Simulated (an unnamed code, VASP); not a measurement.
# HF in VASP and in the unnamed code

```xyz
4
Lattice="3.1329 0.0000 0.0000 0.0000 3.1329 0.0000 0.0000 0.0000 3.9234" Properties=species:S:1:pos:R:3 pbc="T T T"
H     0.0000    1.5665    0.0006
H     1.5665    0.0000    3.9228
F     0.0000    0.0000    0.0000
F     1.5665    1.5665    0.0000
```

Alike in both runs: functional PBE; k mesh 6 × 6 × 4; occupations gaussian, width 0.1 eV; no spin polarisation.

The unnamed code relaxed the structure, and its values are those at the end. VASP's run is a single point on that final structure, the one shown.

|  | VASP | unnamed code |
| --- | --- | --- |
| version | VASP 6.6.1 | unnamed code |
| potentials or method | VASP PAW PBE potentials, release 64 (H, F), cutoff 520 eV | scalar-relativistic, plane waves, PAW |
| valence electrons in the cell | 16 | 16 |

```tsv
	VASP	unnamed code	unnamed code less VASP
gap on the k mesh at the Fermi level (eV)	2.99	3.01	+0.012
least direct gap on the mesh (eV)	3.60	3.61	+0.010
pressure (GPa)	-0.6	-0.2	+0.38
```

With one functional, cell and mesh, what is left measures potentials, basis and numerics.

Run times:

- unnamed code: 9.4 s of wall time on 1 thread of an Arm Neoverse V1, started by `dft run input.yaml --threads 1 --pin off --max-ram 2560MiB --backend cpu --events-out ev --progress --plain --runs-dir out`.

Each time is that of a single run on a shared host, so it is rough. The unnamed code's time covers its whole relaxation, of 8 steps. The unnamed code was a development build. These times show the scale of the cost.
